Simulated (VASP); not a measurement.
# InAs (P1) in VASP: single point with PBE

Aim: the single point of InAs with PBE.

Everything below comes from runs of VASP 6.6.1. Logs are shortened: lines on timing, memory, paths and dates and some standing lists are left out, and cuts for length are marked.

## (1) The cell of the first run

The typed cell holds 16 atoms: a = 8.640 Å, b = 8.640 Å, c = 8.640 Å, α = 60.00°, β = 60.00°, γ = 60.00°.

## (2) Single point, PBE

The input, INCAR:

```
ALGO = Normal
EDIFF = 1E-7
ENCUT = 520
GGA = PE
ISIF = 2
ISMEAR = -1
LASPH = T
LCHARG = F
LREAL = Auto
LWAVE = F
NBANDS = 86
NELM = 60
PREC = Accurate
SIGMA = 0.02
```

The input, KPOINTS:

```
k-points
0
Gamma
  2 2 2
```

The input, POSCAR:

```
InAs
1.0
    0.0000000000      6.1091831863      6.1091831863
    6.1091831863      0.0000000000      6.1091831863
    6.1091831863      6.1091831863      0.0000000000
In As
8 8
Direct
    0.0030594106      0.0135234936     -0.0073089149
    0.0020356240     -0.0106114022      0.5008798896
    0.0014992184      0.5164816480     -0.0028473528
   -0.0002724587      0.5089358766      0.4920231410
    0.4890702912      0.0070876906      0.0062687595
    0.5033430667      0.0102735502      0.5082772779
    0.5066339322      0.5025459880      0.0000369116
    0.5113832577      0.4783611673      0.5034599399
    0.1168578480      0.1392436557      0.1206351123
    0.1108476337      0.1304476353      0.6206139813
    0.1326665080      0.6327842663      0.1260445098
    0.1275085353      0.6240976713      0.6193703617
    0.6266074994      0.1224823315      0.1321777356
    0.6356051835      0.1082446671      0.6447679469
    0.6217804221      0.6327830386      0.1258301604
    0.6286637481      0.6280620310      0.6184610749
```

Potentials or basis: VASP PAW PBE potentials, release 64 (In_d, As).

Launch:

```console
$ cat potpaw_PBE.64/In_d/POTCAR potpaw_PBE.64/As/POTCAR > POTCAR
$ mpirun -np 1 vasp_std > vasp.out
```

OUTCAR:

```text
EDIFF = 1E-7
   ENCUT = 520
   GGA = PE
   ISIF = 2
   ISMEAR = -1
   LASPH = T
   LREAL = Auto
   NELM = 60
   PREC = Accurate

 ion  position               nearest neighbor table
   1  0.003  0.014  0.993-   9 2.59  10 2.63  13 2.66  11 2.69
   2  0.002  0.989  0.501-  12 2.58  14 2.59  10 2.61   9 2.69
   3  0.001  0.516  0.997-  11 2.66   9 2.66  12 2.67  15 2.68
   4  1.000  0.509  0.492-  11 2.58  12 2.61  16 2.62  10 2.67
   5  0.489  0.007  0.006-  14 2.56   9 2.63  15 2.64  13 2.67
   6  0.503  0.010  0.508-  14 2.59  13 2.66  16 2.70  10 2.78
[... 8 lines left out ...]
  15  0.622  0.633  0.126-   7 2.62   5 2.64   8 2.67   3 2.68
  16  0.629  0.628  0.618-   4 2.62   7 2.69   8 2.70   6 2.70

  LATTYP: Found a face centered cubic cell.
 ALAT       =    12.2183663726

  Lattice vectors:

 A1 = (   0.0000000000,   6.1091831863,   6.1091831863)
 A2 = (   6.1091831863,   0.0000000000,   6.1091831863)
 A3 = (   6.1091831863,   6.1091831863,   0.0000000000)

Analysis of symmetry for initial positions (statically):
=====================================================================
 Subroutine PRICEL returns:
 Original cell was already a primitive cell.

 Routine SETGRP: Setting up the symmetry group for a
 face centered cubic supercell.

 Subroutine GETGRP returns: Found  1 space group operations
 (whereof  1 operations were pure point group operations)
 out of a pool of 48 trial point group operations.

The static configuration has the point symmetry C_1 .

Analysis of symmetry for dynamics (positions and initial velocities):
=====================================================================
 Subroutine PRICEL returns:
 Original cell was already a primitive cell.

 Routine SETGRP: Setting up the symmetry group for a
 face centered cubic supercell.

 Subroutine GETGRP returns: Found  1 space group operations
 (whereof  1 operations were pure point group operations)
 out of a pool of 48 trial point group operations.

The dynamic configuration has the point symmetry C_1 .

 Subroutine INISYM returns: Found  1 space group operations
 (whereof  1 operations are pure point group operations),
 and found     1 'primitive' translations

----------------------------------------------------------------------------------------

                                     Primitive cell

  volume of cell :     456.0153

  direct lattice vectors                    reciprocal lattice vectors
     0.000000000  6.109183186  6.109183186    -0.081844002  0.081844002  0.081844002
     6.109183186  0.000000000  6.109183186     0.081844002 -0.081844002  0.081844002
     6.109183186  6.109183186  0.000000000     0.081844002  0.081844002 -0.081844002

  length of vectors
     8.639689717  8.639689717  8.639689717     0.141757969  0.141757969  0.141757969

  position of ions in fractional coordinates (direct lattice)
     0.003059411  0.013523494  0.992691085
     0.002035624  0.989388598  0.500879890
     0.001499218  0.516481648  0.997152647
     0.999727541  0.508935877  0.492023141
     0.489070291  0.007087691  0.006268760
     0.503343067  0.010273550  0.508277278
[... 8 lines left out ...]
     0.621780422  0.632783039  0.125830160
     0.628663748  0.628062031  0.618461075

  ion indices of the primitive-cell ions
   primitive index   ion index
                 1           1
                 2           2
                 3           3
                 4           4
                 5           5
                 6           6
[... 8 lines left out ...]
                15          15
                16          16

----------------------------------------------------------------------------------------

 KPOINTS: k-points

Automatic generation of k-mesh.
 Grid dimensions read from file:
 generate k-points for:    2    2    2

 Generating k-lattice:

  Cartesian coordinates                     Fractional coordinates (reciprocal lattice)
    -0.040922001  0.040922001  0.040922001     0.500000000  0.000000000  0.000000000
     0.040922001 -0.040922001  0.040922001     0.000000000  0.500000000  0.000000000
     0.040922001  0.040922001 -0.040922001     0.000000000  0.000000000  0.500000000

  Length of vectors
     0.070878985  0.070878985  0.070878985

  Shift w.r.t. Gamma in fractional coordinates (k-lattice)
     0.000000000  0.000000000  0.000000000

 Subroutine IBZKPT returns following result:
 ===========================================

 Found      8 irreducible k-points:

 Following reciprocal coordinates:
            Coordinates               Weight
  0.000000  0.000000  0.000000      1.000000
  0.500000  0.000000  0.000000      1.000000
  0.000000  0.500000  0.000000      1.000000
  0.000000  0.000000  0.500000      1.000000
  0.500000  0.500000  0.500000      1.000000
  0.500000  0.500000  0.000000      1.000000
  0.000000  0.500000  0.500000      1.000000
  0.500000  0.000000  0.500000      1.000000
   k-points           NKPTS =      8   k-points in BZ     NKDIM =      8   number of bands    NBANDS=     86
   number of dos      NEDOS =    301   number of ions     NIONS =     16
   total plane-waves  NPLWV = 262144
   dimension x,y,z NGX =    64 NGY =   64 NGZ =   64
   dimension x,y,z NGXF=   128 NGYF=  128 NGZF=  128
   ions per type =               8   8
   NGX,Y,Z   is equivalent  to a cutoff of  12.31, 12.31, 12.31 a.u.
   NGXF,Y,Z  is equivalent  to a cutoff of  24.63, 24.63, 24.63 a.u.
 SYSTEM =  unknown system
   PREC   = accura    normal or accurate (medium, high low for compatibility)
   ISTART =      0    job   : 0-new  1-cont  2-samecut
   ICHARG =      2    charge: 1-file 2-atom 10-const
   ISPIN  =      1    spin polarized calculation?
   LNONCOLLINEAR =      F non collinear calculations
   LSORBIT =      F    spin-orbit coupling
   LASPH  =      T    aspherical Exc in radial PAW
   ENCUT  =  520.0 eV  38.22 Ry    6.18 a.u.  16.06 16.06 16.06*2*pi/ulx,y,z
   NELM   =     60;   NELMIN=  2; NELMDL= -5     # of ELM steps
   EDIFF  = 0.1E-06   stopping-criterion for ELM
   LREAL  =      T    real-space projection
   EDIFFG = 0.1E-05   stopping-criterion for IOM
   NSW    =      0    number of steps for IOM
   IBRION =     -1    ionic relax: 0-MD 1-quasi-New 2-CG
   NFREE  =      0    steps in history (QN), initial steepest desc. (CG)
   ISIF   =      2    stress and relaxation
   ISYM   =      2    0-nonsym 1-usesym 2-fastsym
   POTIM  = 0.5000    time-step for ionic-motion
   TEBEG  =    0.0;   TEEND  =   0.0 temperature during run
   PSTRESS=    0.0 pullay stress
   NELECT =     144.0000    total number of electrons
   NUPDOWN=      -1.0000    fix difference up-down
   EMIN   =  10.00;   EMAX   =-10.00  energy-range for DOS
   EFERMI =   0.00;   METHOD = LEGACY
   ISMEAR =    -1;   SIGMA  =   0.02  broadening in eV -4-tet -1-fermi 0-gaus
   EFERMI_NEDOS =   21; number of points for ismear=-14 and -15
   IALGO  =     38    algorithm
   IMIX   =      4    mixing-type and parameters
     AMIX     =   0.40;   BMIX     =  1.00
     AMIX_MAG =   1.60;   BMIX_MAG =  1.00
  volume/ion in A,a.u.               =      28.50       192.33
  Fermi-wavevector in a.u.,A,eV,Ry     =   1.114814  2.106693 16.909468  1.242811
  Thomas-Fermi vector in A             =   2.251413
   LORBIT       =      0    0 simple, 1 ext, 2 COOP (PROOUT), +10 PAW based schemes
   GGA     = PE    functional components
   LHFCALC =     F    Hartree Fock is set to
   AEXX    =    0.0000 exact exchange contribution
   IVDW    =     0    specifies the selected vdW correction
   LEPSILON=     F    determine dielectric tensor
   LRPA    =     F    only Hartree local field effects (RPA)
 non-spin polarized calculation
  energy-cutoff  :      520.00
  volume of cell :      456.02
 maximum number of plane-waves:     12339
   NGX = 33   NGY = 33   NGZ = 33

 number of electron     143.9999998 magnetization

 Free energy of the ion-electron system (eV)
  ---------------------------------------------------
  ext. energy  EPLUGINS =         0.00000000
  ---------------------------------------------------
  free energy    TOTEN  =       -60.31443157 eV

  energy without entropy =      -60.30687406  energy(sigma->0) =      -60.31065281

 E-fermi :   4.2694     XC(G=0):  -8.9428

 val. band max:        4.2564357952   @ k =   0.0000   0.0000   0.0000
 cond. band min:       4.2780480209   @ k =   0.0000   0.0000   0.0000
 fundamental gap:      0.0216122256
 Fermi energy:         4.2693840424

 k-point     1 :       0.0000    0.0000    0.0000
  band No.  band energies     occupation
      1     -10.3954      2.00000
      2     -10.3255      2.00000
      3     -10.3166      2.00000
      4     -10.2661      2.00000
      5     -10.2515      2.00000
      6     -10.2327      2.00000
[... 76 lines left out ...]
     83       6.4033      0.00000
     84       8.0545      0.00000

 k-point     2 :       0.5000    0.0000    0.0000
  band No.  band energies     occupation
      1     -10.3813      2.00000
      2     -10.3127      2.00000
      3     -10.3016      2.00000
      4     -10.2703      2.00000
      5     -10.2621      2.00000
      6     -10.2265      2.00000
[... 76 lines left out ...]
     83       8.3266      0.00000
     84       8.4258      0.00000

 k-point     3 :       0.0000    0.5000    0.0000
  band No.  band energies     occupation
      1     -10.3872      2.00000
      2     -10.3090      2.00000
      3     -10.3042      2.00000
      4     -10.2637      2.00000
      5     -10.2539      2.00000
      6     -10.2244      2.00000
[... 76 lines left out ...]
     83       8.2667      0.00000
     84       8.3927      0.00000

 k-point     4 :       0.0000    0.0000    0.5000
  band No.  band energies     occupation
      1     -10.3823      2.00000
      2     -10.3114      2.00000
      3     -10.3017      2.00000
      4     -10.2692      2.00000
      5     -10.2566      2.00000
      6     -10.2319      2.00000
[... 76 lines left out ...]
     83       8.2752      0.00000
     84       8.4207      0.00000

 k-point     5 :       0.5000    0.5000    0.5000
  band No.  band energies     occupation
      1     -10.3885      2.00000
      2     -10.3147      2.00000
      3     -10.3019      2.00000
      4     -10.2643      2.00000
      5     -10.2423      2.00000
      6     -10.2237      2.00000
[... 76 lines left out ...]
     83       8.3313      0.00000
     84       8.3952      0.00000

 k-point     6 :       0.5000    0.5000    0.0000
  band No.  band energies     occupation
      1     -10.3815      2.00000
      2     -10.3060      2.00000
      3     -10.2995      2.00000
      4     -10.2658      2.00000
      5     -10.2496      2.00000
      6     -10.2233      2.00000
[... 76 lines left out ...]
     83       8.5430      0.00000
     84       8.6631      0.00000

 k-point     7 :       0.0000    0.5000    0.5000
  band No.  band energies     occupation
      1     -10.3790      2.00000
      2     -10.3093      2.00000
      3     -10.2960      2.00000
      4     -10.2609      2.00000
      5     -10.2570      2.00000
      6     -10.2239      2.00000
[... 76 lines left out ...]
     83       8.4459      0.00000
     84       8.5599      0.00000

 k-point     8 :       0.5000    0.0000    0.5000
  band No.  band energies     occupation
      1     -10.3840      2.00000
      2     -10.3082      2.00000
      3     -10.2985      2.00000
      4     -10.2623      2.00000
      5     -10.2458      2.00000
      6     -10.2211      2.00000
[... 76 lines left out ...]
     83       8.4645      0.00000
     84       8.5318      0.00000
 [bands above 84 left out]

------------------------ aborting loop because EDIFF is reached ----------------------------------------

  FORCE on cell =-STRESS in cart. coord.  units (eV):
  Direction    XX          YY          ZZ          XY          YZ          ZX
  --------------------------------------------------------------------------------------
  -------------------------------------------------------------------------------------
  Total        7.8619109      7.1962413      7.5400151      1.1354057      0.1367617      0.2832461
  in kB       27.6222633     25.2834806     26.4913054      3.9891671      0.4805026      0.9951651
  external PRESSURE =      26.4656831 kB  Pullay stress =       0.0000000 kB

 VOLUME and BASIS-vectors are now :
 -----------------------------------------------------------------------------
  energy-cutoff  :      520.00
  volume of cell :      456.02
      direct lattice vectors                 reciprocal lattice vectors
     0.000000000  6.109183186  6.109183186    -0.081844002  0.081844002  0.081844002
     6.109183186  0.000000000  6.109183186     0.081844002 -0.081844002  0.081844002
     6.109183186  6.109183186  0.000000000     0.081844002  0.081844002 -0.081844002

 POSITION                                       TOTAL-FORCE (eV/Angst)
 -----------------------------------------------------------------------------------
      6.14715      6.08322      0.10131        -0.221525     -0.139105     -0.361302
      9.10432      3.07240      6.05679        -0.246312     -0.108680      0.567991
      9.24707      6.10095      3.16444         0.039955     -0.112972     -0.069194
      6.11504      9.11338      9.21670         0.002661      0.211183     -0.423312
      0.08160      3.02612      3.03112         0.479791      0.569175     -0.237443
      3.16792      6.18017      3.13778        -0.290414     -0.516449     -0.729018
[... 8 lines left out ...]
      4.63451      4.56729      7.66436        -0.041844      0.362346     -0.012195
      7.61524      7.61891      7.67757         0.287365     -0.162700     -0.311972
 -----------------------------------------------------------------------------------
    total drift:                                0.020513      0.026257     -0.015156

  FREE ENERGIE OF THE ION-ELECTRON SYSTEM (eV)
  ---------------------------------------------------
  free  energy   TOTEN  =       -60.3144315657 eV

  energy  without entropy=      -60.3068740582  energy(sigma->0) =      -60.31065281
```

Run time: 5 min. Hardware: 1 thread of Intel Xeon 6975P-C (Granite Rapids), shared host; peak memory 0.64 GiB.

Results:

| Quantity | Value |
| --- | --- |
| Free energy | -60.3144 eV |
| Pressure | 2.6 GPa |
| Largest force | 0.939 eV/Å |
| Band gap on the k mesh | 0.02 eV |

Forces on the atoms (eV/Å):
```
In  -0.222 -0.139 -0.361
In  -0.246 -0.109  0.568
In   0.040 -0.113 -0.069
In   0.003  0.211 -0.423
In   0.480  0.569 -0.237
In  -0.290 -0.516 -0.729
In  -0.426 -0.054  0.037
In   0.510 -0.294  0.400
As   0.318  0.223  0.044
As  -0.090  0.550  0.692
As  -0.208 -0.490  0.206
As  -0.215  0.665 -0.060
As   0.153 -0.156  0.081
As  -0.050 -0.548  0.176
As  -0.042  0.362 -0.012
As   0.287 -0.163 -0.312
```

Stress tensor (GPa, compression positive):
```
2.76 0.40 0.10
0.40 2.53 0.05
0.10 0.05 2.65
```

Levels at points of the mesh, in eV from the valence-band top:
```tsv
k point	band 70	band 71	band 72	band 73	band 74	band 75
(0.00, 0.00, 0.00)	-0.39	-0.05	0.00	0.02	0.79	0.81
(0.50, 0.00, 0.00)	-0.55	-0.53	-0.49	1.06	1.14	2.07
(0.00, 0.50, 0.00)	-0.52	-0.50	-0.50	1.02	1.18	2.07
(0.00, 0.00, 0.50)	-0.57	-0.51	-0.49	1.11	1.16	1.99
(0.50, 0.50, 0.50)	-0.60	-0.49	-0.39	1.01	1.27	1.99
(0.50, 0.50, 0.00)	-1.03	-0.93	-0.85	2.13	2.24	2.33
(0.00, 0.50, 0.50)	-1.04	-0.96	-0.86	2.12	2.19	2.37
(0.50, 0.00, 0.50)	-1.02	-0.99	-0.86	2.15	2.27	2.39
```

Caveat: the k points lie up to 0.45 Å⁻¹ apart; the atoms stand as in a frame of molecular dynamics; semilocal functionals underestimate gaps, and a narrow one can read as zero; spin-orbit coupling is left out, which moves the levels of the heavy elements.
